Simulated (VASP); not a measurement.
# InP (F-43m) in VASP: single point with r2SCAN

Aim: the single point of InP with r2SCAN.

Everything below comes from runs of VASP 6.6.1. Logs are shortened: lines on timing, memory, paths and dates and some standing lists are left out, and cuts for length are marked.

## Step 1: The cell of the first run

It takes space group F-43m (No. 216, cubic). Conventional cell: a = 5.907 Å, b = 5.907 Å, c = 5.907 Å, α = 90.00°, β = 90.00°, γ = 90.00°. Within 3.4 Å of In (site symmetry -43m) lie 4 P at 2.56 Å. P (site symmetry -43m) has 4 In at 2.56 Å within 3.4 Å.

## Step 2: Single point, r2SCAN

File POSCAR:

```
InP
1.0
    0.0000000000      2.9537137794      2.9537137794
    2.9537137794      0.0000000000      2.9537137794
    2.9537137794      2.9537137794      0.0000000000
In P
1 1
Direct
    0.0000000000      0.0000000000      0.0000000000
    0.7500000000      0.7500000000      0.7500000000
```

File INCAR.step1:

```
SYSTEM = InP
  ALGO = Normal
  EDIFF = 1E-5
  ENCUT = 550
  GGA = PE
  GGA_COMPAT = .False.
  ISMEAR = 0
  LASPH = .True.
  LCHARG = .False.
  LREAL = .False.
  LWAVE = .True.
  NBANDS = 16
  NELM = 120
  PREC = Accurate
  SIGMA = 0.02
```

File INCAR.step2:

```
SYSTEM = InP
  ALGO = Normal
  EDIFF = 1E-6
  ENCUT = 550
  GGA_COMPAT = .False.
  ISIF = 2
  ISMEAR = 0
  ISTART = 1
  LASPH = .True.
  LCHARG = .False.
  LMIXTAU = .True.
  LREAL = .False.
  LWAVE = .False.
  METAGGA = R2SCAN
  NBANDS = 16
  NELM = 120
  PREC = Accurate
  SIGMA = 0.02
```

File KPOINTS:

```
k-points
0
Gamma
  8 8 8
  0 0 0
```

Potentials or basis: VASP PAW PBE potentials, release 64 (In_d, P).

Command:

```
$ cat potpaw_PBE.64/In_d/POTCAR potpaw_PBE.64/P/POTCAR > POTCAR
$ cp INCAR.step1 INCAR
$ mpirun -np 1 vasp_std > vasp.out
$ cp INCAR.step2 INCAR
$ mpirun -np 1 vasp_std > vasp.out
```

OUTCAR:

```text
SYSTEM = InP
   EDIFF = 1E-6
   ENCUT = 550
   ISIF = 2
   ISMEAR = 0
   ISTART = 1
   LASPH = .True.
   LREAL = .False.
   METAGGA = R2SCAN
   NELM = 120
   PREC = Accurate

 ion  position               nearest neighbor table
   1  0.000  0.000  0.000-   2 2.56   2 2.56   2 2.56   2 2.56
   2  0.750  0.750  0.750-   1 2.56   1 2.56   1 2.56   1 2.56

  LATTYP: Found a face centered cubic cell.
 ALAT       =     5.9074275588

  Lattice vectors:

 A1 = (   0.0000000000,   2.9537137794,   2.9537137794)
 A2 = (   2.9537137794,   0.0000000000,   2.9537137794)
 A3 = (   2.9537137794,   2.9537137794,   0.0000000000)

Analysis of symmetry for initial positions (statically):
=====================================================================
 Subroutine PRICEL returns:
 Original cell was already a primitive cell.

 Routine SETGRP: Setting up the symmetry group for a
 face centered cubic supercell.

 Subroutine GETGRP returns: Found 24 space group operations
 (whereof 24 operations were pure point group operations)
 out of a pool of 48 trial point group operations.

The static configuration has the point symmetry T_d .

Analysis of symmetry for dynamics (positions and initial velocities):
=====================================================================
 Subroutine PRICEL returns:
 Original cell was already a primitive cell.

 Routine SETGRP: Setting up the symmetry group for a
 face centered cubic supercell.

 Subroutine GETGRP returns: Found 24 space group operations
 (whereof 24 operations were pure point group operations)
 out of a pool of 48 trial point group operations.

The dynamic configuration has the point symmetry T_d .

 Subroutine INISYM returns: Found 24 space group operations
 (whereof 24 operations are pure point group operations),
 and found     1 'primitive' translations

----------------------------------------------------------------------------------------

                                     Primitive cell

  volume of cell :      51.5389

  direct lattice vectors                    reciprocal lattice vectors
     0.000000000  2.953713779  2.953713779    -0.169278419  0.169278419  0.169278419
     2.953713779  0.000000000  2.953713779     0.169278419 -0.169278419  0.169278419
     2.953713779  2.953713779  0.000000000     0.169278419  0.169278419 -0.169278419

  length of vectors
     4.177182086  4.177182086  4.177182086     0.293198823  0.293198823  0.293198823

  position of ions in fractional coordinates (direct lattice)
     0.000000000  0.000000000  0.000000000
     0.750000000  0.750000000  0.750000000
[... 73 lines left out ...]
   LSORBIT =      F    spin-orbit coupling
   LASPH  =      T    aspherical Exc in radial PAW
   ENCUT  =  550.0 eV  40.42 Ry    6.36 a.u.   7.99  7.99  7.99*2*pi/ulx,y,z
   NELM   =    120;   NELMIN=  2; NELMDL=  0     # of ELM steps
   EDIFF  = 0.1E-05   stopping-criterion for ELM
   LREAL  =      F    real-space projection
   EDIFFG = 0.1E-04   stopping-criterion for IOM
   NSW    =      0    number of steps for IOM
   IBRION =     -1    ionic relax: 0-MD 1-quasi-New 2-CG
   NFREE  =      0    steps in history (QN), initial steepest desc. (CG)
   ISIF   =      2    stress and relaxation
   ISYM   =      2    0-nonsym 1-usesym 2-fastsym
   POTIM  = 0.5000    time-step for ionic-motion
   TEBEG  =    0.0;   TEEND  =   0.0 temperature during run
   PSTRESS=    0.0 pullay stress
   NELECT =      18.0000    total number of electrons
   NUPDOWN=      -1.0000    fix difference up-down
   EMIN   =  10.00;   EMAX   =-10.00  energy-range for DOS
   EFERMI =   0.00;   METHOD = LEGACY
   ISMEAR =     0;   SIGMA  =   0.02  broadening in eV -4-tet -1-fermi 0-gaus
   EFERMI_NEDOS =   21; number of points for ismear=-14 and -15
   IALGO  =     38    algorithm
   IMIX   =      4    mixing-type and parameters
     AMIX     =   0.40;   BMIX     =  1.00
     AMIX_MAG =   1.60;   BMIX_MAG =  1.00
  volume/ion in A,a.u.               =      25.77       173.90
  Fermi-wavevector in a.u.,A,eV,Ry     =   1.152888  2.178643 18.084205  1.329152
  Thomas-Fermi vector in A             =   2.289536
   LORBIT       =      0    0 simple, 1 ext, 2 COOP (PROOUT), +10 PAW based schemes
   METAGGA = R2SCAN    functional components
   LHFCALC =     F    Hartree Fock is set to
   AEXX    =    0.0000 exact exchange contribution
   IVDW    =     0    specifies the selected vdW correction
   LEPSILON=     F    determine dielectric tensor
   LRPA    =     F    only Hartree local field effects (RPA)
 non-spin polarized calculation
 Gauss-broadening in eV      SIGMA  =   0.02
  energy-cutoff  :      550.00
  volume of cell :       51.54
 maximum number of plane-waves:      1540
   NGX = 15   NGY = 15   NGZ = 15

 number of electron      18.0000009 magnetization

 Free energy of the ion-electron system (eV)
  ---------------------------------------------------
  ext. energy  EPLUGINS =         0.00000000
  ---------------------------------------------------
  free energy    TOTEN  =       -32.29769840 eV

  energy without entropy =      -32.29769840  energy(sigma->0) =      -32.29769840

 E-fermi :   4.8495     XC(G=0):  -9.7708

 val. band max:        4.7547696713   @ k =   0.0000   0.0000   0.0000
 cond. band min:       5.7852605618   @ k =   0.0000   0.0000   0.0000
 fundamental gap:      1.0304908905
 Fermi energy:         4.8495145926

 k-point     1 :       0.0000    0.0000    0.0000
  band No.  band energies     occupation
      1      -9.8570      2.00000
      2      -9.8570      2.00000
      3      -9.8570      2.00000
      4      -9.6904      2.00000
      5      -9.6904      2.00000
      6      -7.0808      2.00000
[... 433 lines left out ...]
      3      -9.7875      2.00000
      4      -9.6960      2.00000
      5      -9.6779      2.00000
      6      -5.0379      2.00000
[... 8 lines left out ...]
     15      15.9790      0.00000
     16      16.6347      0.00000

 [... further k-points ...]
[... 5 lines left out ...]
  --------------------------------------------------------------------------------------
  -------------------------------------------------------------------------------------
  Total       -0.0365427     -0.0365427     -0.0365427      0.0000000      0.0000000     -0.0000000
  in kB       -1.1359932     -1.1359932     -1.1359932      0.0000000      0.0000000     -0.0000000
  external PRESSURE =      -1.1359932 kB  Pullay stress =       0.0000000 kB

 VOLUME and BASIS-vectors are now :
 -----------------------------------------------------------------------------
  energy-cutoff  :      550.00
  volume of cell :       51.54
      direct lattice vectors                 reciprocal lattice vectors
     0.000000000  2.953713779  2.953713779    -0.169278419  0.169278419  0.169278419
     2.953713779  0.000000000  2.953713779     0.169278419 -0.169278419  0.169278419
     2.953713779  2.953713779  0.000000000     0.169278419  0.169278419 -0.169278419

 POSITION                                       TOTAL-FORCE (eV/Angst)
 -----------------------------------------------------------------------------------
      0.00000      0.00000      0.00000        -0.000000     -0.000000     -0.000000
      4.43057      4.43057      4.43057         0.000000      0.000000      0.000000
 -----------------------------------------------------------------------------------
    total drift:                                0.000000      0.000000      0.000000

  FREE ENERGIE OF THE ION-ELECTRON SYSTEM (eV)
  ---------------------------------------------------
  free  energy   TOTEN  =       -32.2976983952 eV

  energy  without entropy=      -32.2976983952  energy(sigma->0) =      -32.29769840
```

OSZICAR.step1:

```text
N       E                     dE             d eps       ncg     rms          rms(c)
DAV:   1     0.115506667335E+03    0.11551E+03   -0.87257E+03   928   0.130E+03
DAV:   2    -0.943987315480E+00   -0.11645E+03   -0.11119E+03  1048   0.305E+02
DAV:   3    -0.859320696928E+01   -0.76492E+01   -0.76145E+01  1208   0.759E+01
DAV:   4    -0.880170146155E+01   -0.20849E+00   -0.20843E+00  1192   0.136E+01
DAV:   5    -0.881162724009E+01   -0.99258E-02   -0.99255E-02  1368   0.250E+00    0.549E+00
DAV:   6    -0.842480051449E+01    0.38683E+00   -0.62048E-01  1496   0.126E+01    0.329E+00
DAV:   7    -0.839792040619E+01    0.26880E-01   -0.15550E-01  1336   0.305E+00    0.123E+00
DAV:   8    -0.839840747800E+01   -0.48707E-03   -0.14873E-02  1192   0.144E+00    0.300E-01
DAV:   9    -0.839904225517E+01   -0.63478E-03   -0.13160E-03  1128   0.401E-01    0.152E-01
DAV:  10    -0.839918806639E+01   -0.14581E-03   -0.23310E-04  1416   0.186E-01    0.102E-01
DAV:  11    -0.839926434524E+01   -0.76279E-04   -0.11197E-04  1096   0.891E-02    0.413E-02
DAV:  12    -0.839926382052E+01    0.52472E-06   -0.74653E-06   864   0.298E-02
   1 F= -.83992638E+01 E0= -.83992638E+01  d E =-.178378E-24
```

Wall time 57 s (1 thread of Intel Xeon 8481C, shared host); peak memory 0.19 GiB.

What came out:

* Free energy: -32.2977 eV
* Pressure: -0.1 GPa
* Band gap on the k mesh: 1.03 eV

Caveat: the PAW data sets were made with another functional, which shifts forces and pressure a little; spin-orbit coupling is left out, which moves the levels of the heavy elements.
